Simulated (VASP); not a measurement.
The system is Pd3I.

```xyz
4
Lattice="-2.1469 2.1469 3.8759 2.1469 -2.1469 3.8759 2.1469 2.1469 -3.8759" Properties=species:S:1:pos:R:3 pbc="T T T"
I     0.0000    0.0000    0.0000
Pd    0.0000    0.0000    3.8759
Pd    2.1469    0.0000    1.9380
Pd    0.0000    2.1469    1.9380
```

| Item | Value |
| --- | --- |
| Program | VASP 6.6.1 |
| Task | relaxation of cell and atoms |
| Functional | PBE |
| Dispersion | D4 |
| Potentials or basis | VASP PAW PBE potentials, release 64 (I, Pd) |
| Cutoff | 600 eV |
| k mesh | 9 × 9 × 9 |
| Occupations | fermi-dirac, width 0.05 eV |
| Spin | no spin polarisation |

At the start: pressure -5.0 GPa; volume 17.87 Å³/atom.

Q: Where does the relaxation end?

A: Over 3 steps the energy falls by 12.2 meV/atom and the volume is 17.12 Å³/atom (-4.2 %); space group I4/mmm (No. 139, to 0.1 Å) before and after.

The path:
| step | energy change (eV) | largest force (eV/Å) | pressure (GPa) | volume (Å³) |
| --- | --- | --- | --- | --- |
| 1 | 0.0000 | 0.0000 | -5.00 | 71.46 |
| 2 | -0.0036 | 0.0000 | 5.78 | 65.85 |
| 3 | -0.0489 | 0.0000 | -0.02 | 68.49 |

Final structure:
```
I Pd
1.0
    -2.11724    2.11724    3.81983
     2.11724   -2.11724    3.81983
     2.11724    2.11724   -3.81983
I Pd
1 3
Direct
  0.00000 0.00000 0.00000
  0.50000 0.50000 0.00000
  0.25000 0.75000 0.50000
  0.75000 0.25000 0.50000
```

Run time: the PBE+D4 cell relaxation behind this (4 atoms in its input) needed 3.4 min of wall time on one MPI rank of Intel Xeon 6975P-C (Granite Rapids). The command was `mpirun -np 1 vasp_std > vasp.out`. The host was shared with other jobs, which can slow a run.
